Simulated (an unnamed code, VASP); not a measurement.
## One calculation of SiO2, two programs

```
CELL_PARAMETERS angstrom
4.27980 0.00000 0.00000
0.00000 4.27980 0.00000
0.00000 0.00000 2.53360
ATOMIC_POSITIONS crystal
Si 0.50000 0.50000 0.50000
Si 0.00000 0.00000 0.00000
O 0.69443 0.69443 0.00000
O 0.19443 0.80557 0.50000
O 0.30557 0.30557 0.00000
O 0.80557 0.19443 0.50000
```

Alike in both runs: task single point; functional LDA; k mesh 6 × 6 × 8; occupations gaussian, width 0.05 eV; no spin polarisation.

|  | VASP | unnamed code |
| --- | --- | --- |
| version | VASP 6.6.1 | unnamed code |
| potentials or method | VASP PAW LDA potentials, release 64 (Si, O_h), cutoff 910 eV | scalar-relativistic, plane waves, PAW |
| valence electrons in the cell | 32 | 32 |

|  | VASP | unnamed code | unnamed code less VASP |
| --- | --- | --- | --- |
| gap on the k mesh at the Fermi level (eV) | 5.83 | 5.81 | -0.012 |
| least direct gap on the mesh (eV) | 5.83 | 5.81 | -0.012 |
| rms of the force components (eV/Å) | 0.249 | 0.266 | +0.0172 |

LDA's correlation is that of Perdew and Zunger in VASP and of Perdew and Wang (1992) in the unnamed code. Atom by atom the forces differ by 0.017 eV/Å (rms over components).

Noted on VASP's run: the cutoff is short for stress, so the pressure is rough.

Run times:

|  | VASP | unnamed code |
| --- | --- | --- |
| wall time | not given | 3.9 s |
| run on | 1 core | 2 threads |
| processor | AMD EPYC 9R45 (Zen 5) | Arm Neoverse N1 |
| launch command | `mpirun -np 1 vasp_std > vasp.out` | `dft run input.yaml --threads 2 --pin off --max-ram 4096MiB --backend cpu --events-out ev --progress --plain --runs-dir out` |

Each time is that of a single run on a host shared with other jobs, which can slow it. A time includes anything else that the run computed. The unnamed code was a development build.
